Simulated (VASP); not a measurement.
# FeO (R-3m) in VASP: notebook

Runs on FeO. Level: PBEsol. Tasks: single point.

Program: VASP 6.6.1. These are calculated values, not measurements. Logs are shortened: lines on timing, memory, paths and dates and some standing lists are left out, and cuts for length are marked.

### 1 The cell of the first run

The structure is trigonal, space group R-3m (No. 166). Conventional cell: a = 3.038 Å, b = 3.038 Å, c = 7.332 Å, α = 90.00°, β = 90.00°, γ = 120.00°. Fe (site symmetry -3m) has 6 O at 2.14 Å within 2.8 Å. Within 2.8 Å of O (site symmetry -3m) lie 6 Fe at 2.14 Å.

### 2 Single point, PBEsol, collinear spin, ferromagnetic start

INCAR reads:

```
SYSTEM = FeO
  PREC = Accurate
  ENCUT = 600
  EDIFF = 1E-6
  ISMEAR = -1
  SIGMA = 0.1
  LREAL = .FALSE.
  LASPH = .TRUE.
  NELM = 200
  ALGO = Normal
  ISIF = 2
  LWAVE = .FALSE.
  LCHARG = .TRUE.
  ISPIN = 2
  MAGMOM = 3.5 0
  LORBIT = 11
  LMAXMIX = 4
  GGA = PS
  LELF = .TRUE.
  LVHAR = .TRUE.
  NBANDS = 18
  GGA_COMPAT = .FALSE.
```

KPOINTS reads:

```
regular mesh
0
G
  14 14 14
  0 0 0
```

POSCAR reads:

```
FeO
1.0
    1.5188200000      0.8768900000      2.4439926000
   -1.5188200000      0.8768900000      2.4439926000
    0.0000000000     -1.7537800000      2.4439926000
Fe O
1 1
Direct
    0.0000000000      0.0000000000      0.0000000000
    0.5000000000      0.5000000000      0.5000000000
```

Potentials or basis: VASP PAW PBE potentials, release 64 (Fe, O).

Command:

```
cat potpaw_PBE.64/Fe/POTCAR potpaw_PBE.64/O/POTCAR > POTCAR
mpirun -np 1 vasp_std > vasp.out
```

OUTCAR:

```text
SYSTEM = FeO
   PREC = Accurate
   ENCUT = 600
   EDIFF = 1E-6
   ISMEAR = -1
   LREAL = .FALSE.
   LASPH = .TRUE.
   NELM = 200
   ISIF = 2
   ISPIN = 2
   LORBIT = 11
   GGA = PS

 ion  position               nearest neighbor table
   1  0.000  0.000  0.000-   2 2.14   2 2.14   2 2.14   2 2.14   2 2.14   2 2.14
   2  0.500  0.500  0.500-   1 2.14   1 2.14   1 2.14   1 2.14   1 2.14   1 2.14

  LATTYP: Found a trigonal (rhomboedric) cell.
 ALAT       =     3.0081306643
 COS(alpha) =     0.4901420250

  Lattice vectors:

 A1 = (   1.5188200000,   0.8768900000,   2.4439926000)
 A2 = (  -1.5188200000,   0.8768900000,   2.4439926000)
 A3 = (   0.0000000000,  -1.7537800000,   2.4439926000)

Analysis of symmetry for initial positions (statically):
=====================================================================
 Subroutine PRICEL returns:
 Original cell was already a primitive cell.

 Routine SETGRP: Setting up the symmetry group for a
 trigonal (rhombohedral) supercell.

 Subroutine GETGRP returns: Found 12 space group operations
 (whereof 12 operations were pure point group operations)
 out of a pool of 12 trial point group operations.

The static configuration has the point symmetry D_3d.

Analysis of symmetry for dynamics (positions and initial velocities):
=====================================================================
 Subroutine PRICEL returns:
 Original cell was already a primitive cell.

 Routine SETGRP: Setting up the symmetry group for a
 trigonal (rhombohedral) supercell.

 Subroutine GETGRP returns: Found 12 space group operations
 (whereof 12 operations were pure point group operations)
 out of a pool of 12 trial point group operations.

The dynamic configuration has the point symmetry D_3d.

Analysis of structural, dynamic, and magnetic symmetry:
=====================================================================
 Subroutine PRICEL returns:
 Original cell was already a primitive cell.

 Routine SETGRP: Setting up the symmetry group for a
 trigonal (rhombohedral) supercell.

 Subroutine GETGRP returns: Found 12 space group operations
 (whereof 12 operations were pure point group operations)
 out of a pool of 12 trial point group operations.

The overall configuration has the point symmetry D_3d.

 Subroutine INISYM returns: Found 12 space group operations
 (whereof 12 operations are pure point group operations),
 and found     1 'primitive' translations

----------------------------------------------------------------------------------------

                                     Primitive cell

  volume of cell :      19.5300

  direct lattice vectors                    reciprocal lattice vectors
     1.518820000  0.876890000  2.443992600     0.329202934  0.190065649  0.136388847
    -1.518820000  0.876890000  2.443992600    -0.329202934  0.190065649  0.136388847
     0.000000000 -1.753780000  2.443992600     0.000000000 -0.380131297  0.136388847

  length of vectors
     3.008130664  3.008130664  3.008129671     0.403858193  0.403858193  0.403858541

  position of ions in fractional coordinates (direct lattice)
     0.000000000  0.000000000  0.000000000
     0.500000000  0.500000000  0.500000000

  ion indices of the primitive-cell ions
   primitive index   ion index
                 1           1
                 2           2

----------------------------------------------------------------------------------------

 KPOINTS: regular mesh

Automatic generation of k-mesh.
 Grid dimensions read from file:
 generate k-points for:   14   14   14

 Generating k-lattice:

  Cartesian coordinates                     Fractional coordinates (reciprocal lattice)
     0.023514495  0.013576118  0.009742061     0.071428571  0.000000000  0.000000000
    -0.023514495  0.013576118  0.009742061     0.000000000  0.071428571  0.000000000
     0.000000000 -0.027152236  0.009742061     0.000000000  0.000000000  0.071428571

  Length of vectors
     0.028847014  0.028847014  0.028847039

  Shift w.r.t. Gamma in fractional coordinates (k-lattice)
     0.000000000  0.000000000  0.000000000

 Subroutine IBZKPT returns following result:
 ===========================================

 Found    288 irreducible k-points:

 Following reciprocal coordinates:
            Coordinates               Weight
  0.000000  0.000000  0.000000      1.000000
  0.071429  0.000000 -0.000000      6.000000
  0.142857  0.000000 -0.000000      6.000000
  0.214286  0.000000 -0.000000      6.000000
  0.285714  0.000000  0.000000      6.000000
  0.357143  0.000000  0.000000      6.000000
[... 16 lines left out ...]
  0.214286  0.142857 -0.000000     12.000000
  0.285714  0.142857 -0.000000     12.000000
 [... further k-points ...]
   k-points           NKPTS =    288   k-points in BZ     NKDIM =    288   number of bands    NBANDS=     18
   number of dos      NEDOS =    301   number of ions     NIONS =      2
   total plane-waves  NPLWV =  13824
   dimension x,y,z NGX =    24 NGY =   24 NGZ =   24
   dimension x,y,z NGXF=    48 NGYF=   48 NGZF=   48
   ions per type =               1   1
   NGX,Y,Z   is equivalent  to a cutoff of  13.26, 13.26, 13.26 a.u.
   NGXF,Y,Z  is equivalent  to a cutoff of  26.53, 26.53, 26.53 a.u.
 SYSTEM =  FeO
   PREC   = accura    normal or accurate (medium, high low for compatibility)
   ISTART =      0    job   : 0-new  1-cont  2-samecut
   ICHARG =      2    charge: 1-file 2-atom 10-const
   ISPIN  =      2    spin polarized calculation?
   LNONCOLLINEAR =      F non collinear calculations
   LSORBIT =      F    spin-orbit coupling
   LASPH  =      T    aspherical Exc in radial PAW
   ENCUT  =  600.0 eV  44.10 Ry    6.64 a.u.   6.01  6.01  6.01*2*pi/ulx,y,z
   NELM   =    200;   NELMIN=  2; NELMDL= -5     # of ELM steps
   EDIFF  = 0.1E-05   stopping-criterion for ELM
   LREAL  =      F    real-space projection
   EDIFFG = 0.1E-04   stopping-criterion for IOM
   NSW    =      0    number of steps for IOM
   IBRION =     -1    ionic relax: 0-MD 1-quasi-New 2-CG
   NFREE  =      0    steps in history (QN), initial steepest desc. (CG)
   ISIF   =      2    stress and relaxation
   ISYM   =      2    0-nonsym 1-usesym 2-fastsym
   POTIM  = 0.5000    time-step for ionic-motion
   TEBEG  =    0.0;   TEEND  =   0.0 temperature during run
   PSTRESS=    0.0 pullay stress
   NELECT =      14.0000    total number of electrons
   NUPDOWN=      -1.0000    fix difference up-down
   EMIN   =  10.00;   EMAX   =-10.00  energy-range for DOS
   EFERMI =   0.00;   METHOD = LEGACY
   ISMEAR =    -1;   SIGMA  =   0.10  broadening in eV -4-tet -1-fermi 0-gaus
   EFERMI_NEDOS =   21; number of points for ismear=-14 and -15
   IALGO  =     38    algorithm
   IMIX   =      4    mixing-type and parameters
     AMIX     =   0.40;   BMIX     =  1.00
     AMIX_MAG =   1.60;   BMIX_MAG =  1.00
  volume/ion in A,a.u.               =       9.77        65.90
  Fermi-wavevector in a.u.,A,eV,Ry     =   1.465154  2.768740 29.207310  2.146677
  Thomas-Fermi vector in A             =   2.581045
   LORBIT       =     11    0 simple, 1 ext, 2 COOP (PROOUT), +10 PAW based schemes
   GGA     = PS    functional components
   LHFCALC =     F    Hartree Fock is set to
   AEXX    =    0.0000 exact exchange contribution
   IVDW    =     0    specifies the selected vdW correction
   LEPSILON=     F    determine dielectric tensor
   LRPA    =     F    only Hartree local field effects (RPA)
 spin polarized calculation
  energy-cutoff  :      600.00
  volume of cell :       19.53
 maximum number of plane-waves:       667
   NGX = 13   NGY = 13   NGZ = 13

 number of electron      13.9999996 magnetization       3.9908023

 Free energy of the ion-electron system (eV)
  ---------------------------------------------------
  ext. energy  EPLUGINS =         0.00000000
  ---------------------------------------------------
  free energy    TOTEN  =       -15.88044665 eV

  energy without entropy =      -15.83394972  energy(sigma->0) =      -15.85719819

 E-fermi :   6.3270     XC(G=0): -12.5506

 val. band max:        6.3269715652   @ k =  -0.2857   0.5000   0.2857
 cond. band min:       6.3272090483   @ k =   0.2857   0.0000   0.0000
 fundamental gap:      0.0002374831
 Fermi energy:         6.3270160942

 spin component 1

 k-point     1 :       0.0000    0.0000    0.0000
  band No.  band energies     occupation
      1     -14.5613      1.00000
      2       2.3826      1.00000
      3       2.3826      1.00000
      4       2.4263      1.00000
      5       2.4263      1.00000
      6       2.4761      1.00000
[... 10 lines left out ...]
     17      27.5148      0.00000
     18      30.2648      0.00000
[... 463 lines left out ...]
 k-point    24 :       0.2857    0.1429   -0.0000
  band No.  band energies     occupation
      1     -13.9102      1.00000
      2      -1.0062      1.00000
      3       0.4922      1.00000
      4       0.8126      1.00000
      5       2.4508      1.00000
      6       3.0588      1.00000
[... 10 lines left out ...]
     17      33.1819      0.00000
     18      34.1943      0.00000

 [... further k-points ...]

 spin component 2

 k-point     1 :       0.0000    0.0000    0.0000
  band No.  band energies     occupation
      1     -13.9949      1.00000
      2       2.9842      1.00000
      3       2.9842      1.00000
      4       3.0803      1.00000
      5       5.5401      0.99962
      6       5.5401      0.99962
[... 10 lines left out ...]
     17      29.0680      0.00000
     18      31.4054      0.00000
[... 463 lines left out ...]
 k-point    24 :       0.2857    0.1429   -0.0000
  band No.  band energies     occupation
      1     -13.3328      1.00000
      2      -0.0541      1.00000
      3       1.7039      1.00000
      4       2.0140      1.00000
      5       5.3876      0.99992
      6       6.5421      0.10426
[... 10 lines left out ...]
     17      34.1255      0.00000
     18      35.1984      0.00000

 [... further k-points ...]

------------------------ aborting loop because EDIFF is reached ----------------------------------------

  FORCE on cell =-STRESS in cart. coord.  units (eV):
  Direction    XX          YY          ZZ          XY          YZ          ZX
  --------------------------------------------------------------------------------------
  -------------------------------------------------------------------------------------
  Total       -0.5041910     -0.5041896     -0.3839120     -0.0000000      0.0000000     -0.0000000
  in kB      -41.3621467    -41.3620395    -31.4948629     -0.0000000      0.0000000     -0.0000000
  external PRESSURE =     -38.0730164 kB  Pullay stress =       0.0000000 kB

 VOLUME and BASIS-vectors are now :
 -----------------------------------------------------------------------------
  energy-cutoff  :      600.00
  volume of cell :       19.53
      direct lattice vectors                 reciprocal lattice vectors
     1.518820000  0.876890000  2.443992600     0.329202934  0.190065649  0.136388847
    -1.518820000  0.876890000  2.443992600    -0.329202934  0.190065649  0.136388847
     0.000000000 -1.753780000  2.443992600     0.000000000 -0.380131297  0.136388847

 POSITION                                       TOTAL-FORCE (eV/Angst)
 -----------------------------------------------------------------------------------
      0.00000      0.00000      0.00000         0.000000      0.000000     -0.000000
      0.00000      0.00000      3.66599         0.000000     -0.000000      0.000000
 -----------------------------------------------------------------------------------
    total drift:                               -0.000000      0.000000     -0.000000

  FREE ENERGIE OF THE ION-ELECTRON SYSTEM (eV)
  ---------------------------------------------------
  free  energy   TOTEN  =       -15.8804466485 eV

  energy  without entropy=      -15.8339497216  energy(sigma->0) =      -15.85719819

 total charge

# of ion       s       p       d       tot
------------------------------------------
    1        0.299   0.381   6.106   6.787
    2        1.548   3.429   0.000   4.977
--------------------------------------------------
tot          1.847   3.811   6.106  11.764

 magnetization (x)

# of ion       s       p       d       tot
------------------------------------------
    1        0.026   0.022   3.551   3.599
    2        0.031   0.275   0.000   0.306
--------------------------------------------------
tot          0.057   0.296   3.551   3.905
```

Wall time 2.2 min (1 thread of Oxide Virtual Turin-like, shared host); peak memory 0.25 GiB.

Results:

```
Free energy                                           : -15.8804 eV
Pressure                                              : -3.8 GPa
Band gap on the k mesh                                : zero (filled and empty bands overlap)
Net moment                                            : 3.99 μB per cell
Site moments                                          : Fe +3.60; O +0.31 μB
Valence electrons inside the program's atomic spheres : Fe 6.79; O 4.98
```

Levels at points of the mesh, in eV from the Fermi level:
Spin up:
```
           k point  band 7  band 8  band 9  band 10  band 11  band 12
(0.00, 0.00, 0.00)   -3.84   -3.64   -3.64     0.15    15.33    16.97
(0.50, 0.00, 0.00)   -2.44   -0.23   -0.20     4.03     8.58    12.55
(0.50, 0.50, 0.00)   -2.72   -2.72   -2.68     5.36     8.79    10.76
(0.50, 0.50, 0.50)   -2.40   -0.19   -0.19     3.92     8.81    12.38
```
Spin down:
```csv
k point,band 1,band 2,band 3,band 4,band 5,band 6,band 7,band 8,band 9,band 10
"(0.00, 0.00, 0.00)",-20.32,-3.34,-3.34,-3.25,-0.79,-0.79,-0.71,0.13,0.13,0.97
"(0.50, 0.00, 0.00)",-19.05,-8.25,-5.34,-5.24,0.40,0.45,0.66,2.84,2.86,4.56
"(0.50, 0.50, 0.00)",-19.04,-7.08,-4.58,-4.48,-2.23,0.69,0.81,0.81,1.17,6.69
"(0.50, 0.50, 0.50)",-19.01,-8.20,-5.38,-5.38,0.46,0.46,0.69,2.89,2.89,4.46
```

Caveat: the cell stands under tension; the PAW data sets were made with another functional, which shifts forces and pressure a little; a cell with one magnetic atom can't hold antiferromagnetic order, which such compounds often take; semilocal functionals often make such compounds metallic where correlation or magnetic order opens a gap, which also shifts bond lengths. With open d or f shells a metallic result of PBEsol can be an artefact of self-interaction; +U or a hybrid may open a gap.

### 3 Single point, PBEsol, collinear spin, ferromagnetic start

This run uses another cell than the first one, of 9.87 Å³/atom.

INCAR reads:

```
ALGO = Normal
EDIFF = 1E-6
ENCUT = 600
GGA = PS
GGA_COMPAT = False
ISIF = 2
ISMEAR = -1
ISPIN = 2
LASPH = True
LCHARG = False
LMAXMIX = 4
LORBIT = 11
LREAL = False
LWAVE = False
MAGMOM = 3.5 0
NBANDS = 18
NELM = 200
PREC = Accurate
SIGMA = 0.1
```

KPOINTS reads:

```
k-points
0
Gamma
  14 14 14
```

POSCAR reads:

```
FeO
1.0
    1.5188200000      0.8768900000      2.4691884000
   -1.5188200000      0.8768900000      2.4691884000
    0.0000000000     -1.7537800000      2.4691884000
Fe O
1 1
Direct
    0.0000000000      0.0000000000      0.0000000000
    0.5000000000      0.5000000000      0.5000000000
```

Potentials or basis: VASP PAW PBE potentials, release 64 (Fe, O).

Command:

```
cat potpaw_PBE.64/Fe/POTCAR potpaw_PBE.64/O/POTCAR > POTCAR
mpirun -np 1 vasp_std > vasp.out
```

Wall time 3.6 min (1 thread of Oxide Virtual Turin-like, shared host); peak memory 0.27 GiB.

Results (log left out):

```
Free energy                                           : -15.8755 eV
Pressure                                              : -5.7 GPa
Band gap on the k mesh                                : zero (filled and empty bands overlap)
Net moment                                            : 3.99 μB per cell
Site moments                                          : Fe +3.60; O +0.30 μB
Valence electrons inside the program's atomic spheres : Fe 6.77; O 4.97
```

Stress tensor (GPa, compression positive):
```
-5.80  0.00  0.00
 0.00 -5.80  0.00
 0.00  0.00 -5.50
```

Levels at points of the mesh, in eV from the Fermi level:
Spin up:
```csv
k point,band 5,band 6,band 7,band 8,band 9,band 10,band 11,band 12,band 13,band 14
"(0.00, 0.00, 0.00)",-3.88,-3.86,-3.86,-3.64,-3.64,0.09,15.29,16.97,16.97,17.08
"(0.50, 0.00, 0.00)",-3.02,-3.01,-2.45,-0.25,-0.25,3.98,8.52,12.49,12.56,19.54
"(0.50, 0.50, 0.00)",-4.83,-3.23,-2.73,-2.73,-2.70,5.28,8.72,10.70,14.72,14.79
"(0.50, 0.50, 0.50)",-3.01,-3.01,-2.44,-0.24,-0.24,3.95,8.59,12.44,12.44,19.47
```
Spin down:
| k point | band 1 | band 2 | band 3 | band 4 | band 5 | band 6 | band 7 | band 8 | band 9 | band 10 |
| --- | --- | --- | --- | --- | --- | --- | --- | --- | --- | --- |
| (0.00, 0.00, 0.00) | -20.24 | -3.29 | -3.29 | -3.26 | -0.75 | -0.75 | -0.73 | 0.13 | 0.13 | 0.90 |
| (0.50, 0.00, 0.00) | -18.99 | -8.16 | -5.26 | -5.23 | 0.42 | 0.44 | 0.64 | 2.81 | 2.82 | 4.51 |
| (0.50, 0.50, 0.00) | -18.98 | -7.02 | -4.50 | -4.47 | -2.19 | 0.69 | 0.79 | 0.79 | 1.14 | 6.61 |
| (0.50, 0.50, 0.50) | -18.98 | -8.15 | -5.27 | -5.27 | 0.44 | 0.44 | 0.65 | 2.83 | 2.83 | 4.48 |

Caveat: the cell stands under tension; the PAW data sets were made with another functional, which shifts forces and pressure a little; a cell with one magnetic atom can't hold antiferromagnetic order, which such compounds often take; semilocal functionals often make such compounds metallic where correlation or magnetic order opens a gap, which also shifts bond lengths. With open d or f shells a metallic result of PBEsol can be an artefact of self-interaction; +U or a hybrid may open a gap.

### 4 Single point, PBEsol, collinear spin, ferromagnetic start

This run uses another cell than the first one, of 9.97 Å³/atom.

INCAR reads:

```
SYSTEM = FeO
PREC = Accurate ; ENCUT = 600
EDIFF = 1E-6 ; ISMEAR = -1
SIGMA = 0.1 ; LREAL = .False.
LASPH = .True. ; NELM = 200
ALGO = Normal ; ISIF = 2
LWAVE = .False. ; LCHARG = .False.
ISPIN = 2 ; MAGMOM = 3.5 0
LORBIT = 11 ; LMAXMIX = 4
GGA = PS ; NBANDS = 18
GGA_COMPAT = .False.
```

KPOINTS reads:

```
Automatic mesh
0
Gamma
  14 14 14
  0 0 0
```

POSCAR reads:

```
FeO
1.0
    1.5188200000      0.8768900000      2.4943842000
   -1.5188200000      0.8768900000      2.4943842000
    0.0000000000     -1.7537800000      2.4943842000
Fe O
1 1
Direct
    0.0000000000      0.0000000000      0.0000000000
    0.5000000000      0.5000000000      0.5000000000
```

Command:

```
cat potpaw_PBE.64/Fe/POTCAR potpaw_PBE.64/O/POTCAR > POTCAR
mpirun -np 1 vasp_std > vasp.out
```

Wall time 2 min (1 thread of Oxide Virtual Turin-like, shared host); peak memory 0.27 GiB.

It converged, with:

| Property | Result |
| --- | --- |
| Free energy | -15.8677 eV |
| Pressure | -7.5 GPa |
| Band gap on the k mesh | zero (filled and empty bands overlap) |
| Net moment | 4.00 μB per cell |
| Site moments | Fe +3.61; O +0.30 μB |
| Valence electrons inside the program's atomic spheres | Fe 6.75; O 4.97 |

Stress tensor (GPa, compression positive):
```
-7.38  0.00  0.00
 0.00 -7.38  0.00
 0.00  0.00 -7.77
```

Levels at points of the mesh, in eV from the Fermi level:
Spin up:
```csv
k point,band 6,band 7,band 8,band 9,band 10,band 11,band 12,band 13
"(0.00, 0.00, 0.00)",-3.83,-3.83,-3.64,-3.64,0.03,15.26,16.82,16.97
"(0.50, 0.00, 0.00)",-3.01,-2.46,-0.29,-0.27,3.94,8.46,12.36,12.44
"(0.50, 0.50, 0.00)",-3.24,-2.75,-2.75,-2.73,5.20,8.65,10.64,14.59
"(0.50, 0.50, 0.50)",-3.03,-2.48,-0.29,-0.29,3.98,8.37,12.51,12.51
```
Spin down:
```
           k point  band 2  band 3  band 4  band 5  band 6  band 7  band 8  band 9
(0.00, 0.00, 0.00)   -3.27   -3.24   -3.24   -0.75   -0.72   -0.72    0.13    0.13
(0.50, 0.00, 0.00)   -8.07   -5.22   -5.18    0.42    0.44    0.64    2.78    2.79
(0.50, 0.50, 0.00)   -6.95   -4.46   -4.42   -2.15    0.68    0.78    0.78    1.11
(0.50, 0.50, 0.50)   -8.09   -5.17   -5.17    0.42    0.42    0.62    2.77    2.77
```

Caveat: the cell stands under tension; the PAW data sets were made with another functional, which shifts forces and pressure a little; a cell with one magnetic atom can't hold antiferromagnetic order, which such compounds often take; semilocal functionals often make such compounds metallic where correlation or magnetic order opens a gap, which also shifts bond lengths. With open d or f shells a metallic result of PBEsol can be an artefact of self-interaction; +U or a hybrid may open a gap.

(Part 1 of 2 ends here.)
